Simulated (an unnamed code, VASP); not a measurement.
## Two plane-wave programs on MgSe

INCAR

```
ALGO = Normal
EDIFF = 1E-6
ENCUT = 600
GGA = PE
GGA_COMPAT = False
ISIF = 2
ISMEAR = 0
LASPH = True
LCHARG = False
LREAL = False
LWAVE = False
NBANDS = 11
NELM = 120
PREC = Accurate
SIGMA = 0.1
```

Contents of KPOINTS:

```
k-points
0
Gamma
  4 4 4
```

Contents of POSCAR:

```
MgSe
1.0
    0.0000000000      2.9689276942      2.9689276942
    2.9689276942      0.0000000000      2.9689276942
    2.9689276942      2.9689276942      0.0000000000
Mg Se
1 1
Direct
    0.0000000000      0.0000000000      0.0000000000
    0.2500000000      0.2500000000      0.2500000000
```

Input for the unnamed code:

```yaml
crystal:
  lattice:
    - [0.0, 2.9689276942, 2.9689276942]
    - [2.9689276942, 0.0, 2.9689276942]
    - [2.9689276942, 2.9689276942, 0.0]
  atoms:
    - { symbol: Mg, position: [0.0, 0.0, 0.0] }
    - { symbol: Se, position: [0.25, 0.25, 0.25] }
basis:
  ecutwfc: 420
kpoints:
  mp_grid: { grid: [4, 4, 4] }
  band_path: { path: [[0, 0, 0], [0.5, 0, 0], [0.5, 0.5, 0.5]], npoints: 4 }
hamiltonian:
  xc: pbe
scf:
  occupations: { method: gaussian, width: 0.1 }
  n_extra_bands: 20
output:
  forces: true
  stress: true
  eigenvalues: true
```

Alike in both runs: task single point; functional PBE; k mesh 4 × 4 × 4; occupations gaussian, width 0.1 eV; no spin polarisation.

|  | VASP | unnamed code |
| --- | --- | --- |
| version | VASP 6.6.1 | unnamed code |
| potentials or method | VASP PAW PBE potentials, release 64 (Mg, Se), cutoff 600 eV | scalar-relativistic, plane waves, PAW |
| valence electrons in the cell | 8 | 26 |

The unnamed code gave:

```
gap on the k mesh at the Fermi level (eV) : 2.66
least direct gap on the mesh (eV)         : 2.66
pressure (GPa)                            : 1.5
```

**Question.** Which values does VASP return?

**Answer.** gap on the k mesh at the Fermi level (eV): 2.65; least direct gap on the mesh (eV): 2.65; pressure (GPa): 1.4.

VASP's potentials hold 8 valence electrons a cell and the unnamed code's 26, so a difference there can come from the potentials and not from the codes.

The k mesh is coarse, so the values compare programs but aren't converged.

Time and hardware:

- unnamed code: 5.1 s of wall time on 1 thread (processor not recorded), started by `dft run input.yaml --threads 1 --pin off --max-ram 1331MiB --backend cpu --events-out ev --progress --plain --runs-dir out`.

Each time is that of a single run on a shared host, so it is rough. A run may also have computed things that aren't shown. The unnamed code was a development build. These times show the scale of the cost.
